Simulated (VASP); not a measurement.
Input of a VASP 6.6.1 run:

File INCAR:

```
SYSTEM = MgMoH4
ALGO = Normal ; EDIFF = 1E-6
EDIFFG = -0.04 ; ENCUT = 600
GGA = PE ; IBRION = 2
ISIF = 3 ; ISMEAR = 0
LASPH = .TRUE. ; LCHARG = .FALSE.
LREAL = .FALSE. ; LWAVE = .FALSE.
NELM = 80 ; NSW = 90
PREC = Accurate ; SIGMA = 0.1
```

File KPOINTS:

```
k-points
0
G
  6 6 4
  0 0 0
```

File POSCAR:

```
MgMoH4
1.0
    3.1650289558      0.0000000000      0.0000000000
    0.0000000000      3.1650289558      0.0000000000
    0.0000000000      0.0000000000      4.5954000880
Mg H Mo
1 4 1
Direct
    0.5000000000      0.5000000000      0.5000000000
    0.5000000000      0.0000000000      0.2260243222
    0.0000000000      0.5000000000      0.7739756778
    0.5000000000      0.0000000000      0.7739756778
    0.0000000000      0.5000000000      0.2260243222
    0.0000000000      0.0000000000      0.0000000000
```

Potentials or basis: VASP PAW PBE potentials, release 64 (Mg, H, Mo_sv).

Launch:

```console
$ cat potpaw_PBE.64/Mg/POTCAR potpaw_PBE.64/H/POTCAR potpaw_PBE.64/Mo_sv/POTCAR > POTCAR
$ mpirun -np 1 vasp_std > vasp.out
```

(1) Predict the space group after relaxing (to 0.1 Å).

(2) Estimate the relaxed volume.

(3) What does it give for the band gap on the k mesh?

(4) Predict the relaxed cell.

Results:

(1) P4/mmm (No. 123).

(2) 7.64 Å³/atom.

(3) zero (bands 10 and 11 overlap by 0.65 eV).

(4) a = 3.178 Å, b = 3.178 Å, c = 4.536 Å, α = 90.00°, β = 90.00°, γ = 90.00°.

The PBE cell relaxation behind this (6 atoms in its input) took 40 s of wall time on one MPI rank of Intel Xeon Platinum 8488C (Sapphire Rapids). The host was shared with other jobs, which can slow a run.
